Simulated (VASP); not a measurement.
# CuF (P6_3/mmc) in VASP: notebook

Runs on CuF. Level: PBE. Tasks: single point.

All numbers are computed with VASP 6.6.1; they aren't measurements. Logs are shortened: lines on timing, memory, paths and dates and some standing lists are left out, and cuts for length are marked.

### 1 The cell of the first run

It takes space group P6_3/mmc (No. 194, hexagonal). Conventional cell: a = 3.509 Å, b = 3.509 Å, c = 5.083 Å, α = 90.00°, β = 90.00°, γ = 120.00°. Cu (site symmetry -6m2) has 5 F at 2.03 to 2.54 Å within 2.7 Å. Within 2.7 Å of F (site symmetry -6m2) lie 5 Cu at 2.03 to 2.54 Å.

### 2 Single point, PBE

Input file INCAR:

```
  PREC = Accurate
  ENCUT = 520
  EDIFF = 1E-6
  ISMEAR = -1
  SIGMA = 0.02
  LREAL = False
  LASPH = True
  NELM = 80
  ALGO = Normal
  ISIF = 2
  LWAVE = False
  LCHARG = False
  GGA = PE
  NBANDS = 26
```

Input file KPOINTS:

```
Automatic mesh
0
Gamma
  6 6 4
```

Input file POSCAR:

```
CuF
1.0
    3.5086571495      0.0000000000      0.0000000000
   -1.7543285748      3.0385862246      0.0000000000
    0.0000000000      0.0000000000      5.0825198930
Cu F
2 2
Direct
    0.3333333333      0.6666666667      0.2500000000
    0.6666666667      0.3333333333      0.7500000000
    0.6666666667      0.3333333333      0.2500000000
    0.3333333333      0.6666666667      0.7500000000
```

Potentials or basis: VASP PAW PBE potentials, release 64 (Cu, F).

Run with:

```console
$ cat potpaw_PBE.64/Cu/POTCAR potpaw_PBE.64/F/POTCAR > POTCAR
$ mpirun -np 1 vasp_std > vasp.out
```

OUTCAR:

```text
PREC = Accurate
   ENCUT = 520
   EDIFF = 1E-6
   ISMEAR = -1
   LREAL = False
   LASPH = True
   NELM = 80
   ISIF = 2
   GGA = PE

 ion  position               nearest neighbor table
   1  0.333  0.667  0.250-   3 2.03   3 2.03   3 2.03
   2  0.667  0.333  0.750-   4 2.03   4 2.03   4 2.03
   3  0.667  0.333  0.250-   1 2.03   1 2.03   1 2.03
   4  0.333  0.667  0.750-   2 2.03   2 2.03   2 2.03

  LATTYP: Found a hexagonal cell.
 ALAT       =     3.5086571495
 C/A-ratio  =     1.4485655556

  Lattice vectors:

 A1 = (   3.5086571495,   0.0000000000,   0.0000000000)
 A2 = (  -1.7543285748,   3.0385862246,   0.0000000000)
 A3 = (   0.0000000000,   0.0000000000,   5.0825198930)

Analysis of symmetry for initial positions (statically):
=====================================================================
 Subroutine PRICEL returns:
 Original cell was already a primitive cell.

 Routine SETGRP: Setting up the symmetry group for a
 hexagonal supercell.

 Subroutine GETGRP returns: Found 24 space group operations
 (whereof 12 operations were pure point group operations)
 out of a pool of 24 trial point group operations.

The static configuration has the point symmetry D_3d.
 The point group associated with its full space group is D_6h.

Analysis of symmetry for dynamics (positions and initial velocities):
=====================================================================
 Subroutine PRICEL returns:
 Original cell was already a primitive cell.

 Routine SETGRP: Setting up the symmetry group for a
 hexagonal supercell.

 Subroutine GETGRP returns: Found 24 space group operations
 (whereof 12 operations were pure point group operations)
 out of a pool of 24 trial point group operations.

The dynamic configuration has the point symmetry D_3d.
 The point group associated with its full space group is D_6h.

 Subroutine INISYM returns: Found 24 space group operations
 (whereof 12 operations are pure point group operations),
 and found     1 'primitive' translations

----------------------------------------------------------------------------------------

                                     Primitive cell

  volume of cell :      54.1866

  direct lattice vectors                    reciprocal lattice vectors
     3.508657149  0.000000000  0.000000000     0.285009323  0.164550210  0.000000000
[... 82 lines left out ...]
   LSORBIT =      F    spin-orbit coupling
   LASPH  =      T    aspherical Exc in radial PAW
   ENCUT  =  520.0 eV  38.22 Ry    6.18 a.u.   6.52  6.52  9.45*2*pi/ulx,y,z
   NELM   =     80;   NELMIN=  2; NELMDL= -5     # of ELM steps
   EDIFF  = 0.1E-05   stopping-criterion for ELM
   LREAL  =      F    real-space projection
   EDIFFG = 0.1E-04   stopping-criterion for IOM
   NSW    =      0    number of steps for IOM
   IBRION =     -1    ionic relax: 0-MD 1-quasi-New 2-CG
   NFREE  =      0    steps in history (QN), initial steepest desc. (CG)
   ISIF   =      2    stress and relaxation
   ISYM   =      2    0-nonsym 1-usesym 2-fastsym
   POTIM  = 0.5000    time-step for ionic-motion
   TEBEG  =    0.0;   TEEND  =   0.0 temperature during run
   PSTRESS=    0.0 pullay stress
   NELECT =      36.0000    total number of electrons
   NUPDOWN=      -1.0000    fix difference up-down
   EMIN   =  10.00;   EMAX   =-10.00  energy-range for DOS
   EFERMI =   0.00;   METHOD = LEGACY
   ISMEAR =    -1;   SIGMA  =   0.02  broadening in eV -4-tet -1-fermi 0-gaus
   EFERMI_NEDOS =   21; number of points for ismear=-14 and -15
   IALGO  =     38    algorithm
   IMIX   =      4    mixing-type and parameters
     AMIX     =   0.40;   BMIX     =  1.00
     AMIX_MAG =   1.60;   BMIX_MAG =  1.00
  volume/ion in A,a.u.               =      13.55        91.42
  Fermi-wavevector in a.u.,A,eV,Ry     =   1.428494  2.699463 27.763988  2.040596
  Thomas-Fermi vector in A             =   2.548550
   LORBIT       =      0    0 simple, 1 ext, 2 COOP (PROOUT), +10 PAW based schemes
   GGA     = PE    functional components
   LHFCALC =     F    Hartree Fock is set to
   AEXX    =    0.0000 exact exchange contribution
   IVDW    =     0    specifies the selected vdW correction
   LEPSILON=     F    determine dielectric tensor
   LRPA    =     F    only Hartree local field effects (RPA)
 non-spin polarized calculation
  energy-cutoff  :      520.00
  volume of cell :       54.19
 maximum number of plane-waves:      1495
 NGX is ok and might be reduce to    28
   NGX = 13   NGY = 13   NGZ = 19

 number of electron      35.9999987 magnetization

 Free energy of the ion-electron system (eV)
  ---------------------------------------------------
  ext. energy  EPLUGINS =         0.00000000
  ---------------------------------------------------
  free energy    TOTEN  =       -14.22660612 eV

  energy without entropy =      -14.22227339  energy(sigma->0) =      -14.22443975

 E-fermi :   3.3144     XC(G=0): -10.0421

 val. band max:        3.3126535550   @ k =   0.0000   0.0000   0.5000
 cond. band min:       3.3212129690   @ k =   0.0000   0.0000   0.2500
 fundamental gap:      0.0085594139
 Fermi energy:         3.3144247140

 k-point     1 :       0.0000    0.0000    0.0000
  band No.  band energies     occupation
      1     -21.4950      2.00000
      2     -21.2639      2.00000
      3      -3.6821      2.00000
      4      -3.4956      2.00000
      5      -3.4956      2.00000
      6      -3.3029      2.00000
[... 598 lines left out ...]
     25      16.9066      0.00000
     26      16.9066      0.00000

------------------------ aborting loop because EDIFF is reached ----------------------------------------

  FORCE on cell =-STRESS in cart. coord.  units (eV):
  Direction    XX          YY          ZZ          XY          YZ          ZX
  --------------------------------------------------------------------------------------
  -------------------------------------------------------------------------------------
  Total        1.7726737      1.7726737      1.2819141     -0.0000000      0.0000000      0.0000000
  in kB       52.4140589     52.4140589     37.9033777     -0.0000000      0.0000000      0.0000000
  external PRESSURE =      47.5771651 kB  Pullay stress =       0.0000000 kB

 VOLUME and BASIS-vectors are now :
 -----------------------------------------------------------------------------
  energy-cutoff  :      520.00
  volume of cell :       54.19
      direct lattice vectors                 reciprocal lattice vectors
     3.508657149  0.000000000  0.000000000     0.285009323  0.164550210  0.000000000
    -1.754328575  3.038586225  0.000000000     0.000000000  0.329100419  0.000000000
     0.000000000  0.000000000  5.082519893     0.000000000  0.000000000  0.196752796

 POSITION                                       TOTAL-FORCE (eV/Angst)
 -----------------------------------------------------------------------------------
     -0.00000      2.02572      1.27063         0.000000     -0.000000      0.000000
      1.75433      1.01286      3.81189         0.000000      0.000000      0.000000
      1.75433      1.01286      1.27063        -0.000000      0.000000      0.000000
     -0.00000      2.02572      3.81189        -0.000000     -0.000000      0.000000
 -----------------------------------------------------------------------------------
    total drift:                               -0.000000      0.000000     -0.000000

  FREE ENERGIE OF THE ION-ELECTRON SYSTEM (eV)
  ---------------------------------------------------
  free  energy   TOTEN  =       -14.2266061156 eV

  energy  without entropy=      -14.2222733919  energy(sigma->0) =      -14.22443975
```

OSZICAR:

```text
N       E                     dE             d eps       ncg     rms          rms(c)
DAV:   1     0.367632441497E+03    0.36763E+03   -0.17676E+04  1134   0.203E+03
DAV:   2     0.316554254922E+02   -0.33598E+03   -0.31400E+03  1132   0.410E+02
DAV:   3    -0.139783685736E+02   -0.45634E+02   -0.43925E+02  1234   0.171E+02
DAV:   4    -0.157686830154E+02   -0.17903E+01   -0.17777E+01  1458   0.361E+01
DAV:   5    -0.157833396669E+02   -0.14657E-01   -0.14655E-01  1234   0.326E+00    0.780E+00
DAV:   6    -0.147018983480E+02    0.10814E+01   -0.75502E+00  1504   0.491E+01    0.544E+00
DAV:   7    -0.142464561882E+02    0.45544E+00   -0.23852E+00  1464   0.334E+01    0.162E+00
DAV:   8    -0.142359918242E+02    0.10464E-01   -0.13412E-01  1590   0.395E+00    0.812E-01
DAV:   9    -0.142268171554E+02    0.91747E-02   -0.26259E-02  1372   0.232E+00    0.224E-01
DAV:  10    -0.142265957629E+02    0.22139E-03   -0.52442E-03  1540   0.116E+00    0.116E-01
DAV:  11    -0.142266948875E+02   -0.99125E-04   -0.10113E-03  1526   0.653E-01    0.757E-02
DAV:  12    -0.142266024666E+02    0.92421E-04   -0.26157E-04  1366   0.171E-01    0.103E-02
DAV:  13    -0.142266053086E+02   -0.28420E-05   -0.25679E-05  1140   0.413E-02    0.639E-03
DAV:  14    -0.142266061156E+02   -0.80700E-06   -0.12084E-06   890   0.211E-02
   1 F= -.14226606E+02 E0= -.14224440E+02  d E =-.433272E-02
```

Wall time 26 s (1 thread of Intel Xeon Platinum 8259CL at 2.50GHz (Skylake/Cascade Lake), shared host); peak memory 0.18 GiB.

Results:

```
Free energy            : -14.2266 eV
Pressure               : 4.8 GPa
Band gap on the k mesh : zero (band 18 reaches 3.33 eV, above the bottom of band 19 at 3.29 eV)
```

Levels at points of the mesh, in eV from the Fermi level:
```tsv
k point	band 16	band 17	band 18	band 19	band 20	band 21
(0.00, 0.00, 0.00)	-0.01	-0.01	0.01	0.01	3.68	5.13
(0.50, 0.00, 0.00)	-0.68	-0.68	-0.55	3.21	4.07	6.59
(0.00, 0.00, 0.50)	0.00	0.00	0.00	0.57	0.57	9.39
(0.50, 0.00, 0.50)	-0.60	-0.53	-0.53	4.06	4.06	5.19
```

Caveat: semilocal functionals often make such compounds metallic where correlation or magnetic order opens a gap, which also shifts bond lengths.

### 3 Single point, PBE

Input file INCAR:

```
SYSTEM = CuF
ALGO = Normal
EDIFF = 1E-6
ENCUT = 520
GGA = PE
ISIF = 2
ISMEAR = -1
LASPH = .True.
LCHARG = .False.
LREAL = .False.
LWAVE = .False.
NBANDS = 26
NELM = 80
PREC = Accurate
SIGMA = 0.02
```

Input file KPOINTS:

```
k-points
0
Gamma
  6 6 4
  0 0 0
```

POSCAR is that of step 2.

Potentials or basis: VASP PAW PBE potentials, release 64 (Cu, F).

Run with:

```console
$ cat potpaw_PBE.64/Cu/POTCAR potpaw_PBE.64/F/POTCAR > POTCAR
$ mpirun -np 1 vasp_std > vasp.out
```

Run time: 26 s. Hardware: 1 thread of Intel Xeon Platinum 8259CL at 2.50GHz (Skylake/Cascade Lake), shared host; peak memory 0.18 GiB.

It converged, with:

```
Free energy            : -14.2266 eV
Pressure               : 4.8 GPa
Band gap on the k mesh : zero (band 18 reaches 3.33 eV, above the bottom of band 19 at 3.29 eV)
```

Stress tensor (GPa, compression positive):
```
5.24 0.00 0.00
0.00 5.24 0.00
0.00 0.00 3.79
```

Levels at points of the mesh, in eV from the Fermi level:
| k point | band 14 | band 15 | band 16 | band 17 | band 18 | band 19 | band 20 | band 21 | band 22 | band 23 |
| --- | --- | --- | --- | --- | --- | --- | --- | --- | --- | --- |
| (0.00, 0.00, 0.00) | -0.85 | -0.84 | -0.01 | -0.01 | 0.01 | 0.01 | 3.68 | 5.13 | 11.32 | 11.32 |
| (0.50, 0.00, 0.00) | -0.83 | -0.78 | -0.68 | -0.68 | -0.55 | 3.21 | 4.07 | 6.59 | 7.55 | 7.73 |
| (0.00, 0.00, 0.50) | -0.82 | 0.00 | 0.00 | 0.00 | 0.00 | 0.57 | 0.57 | 9.39 | 9.39 | 11.34 |
| (0.50, 0.00, 0.50) | -0.84 | -0.60 | -0.60 | -0.53 | -0.53 | 4.06 | 4.06 | 5.19 | 5.19 | 9.70 |

Caveat: semilocal functionals often make such compounds metallic where correlation or magnetic order opens a gap, which also shifts bond lengths.

(Part 1 of 2 ends here.)
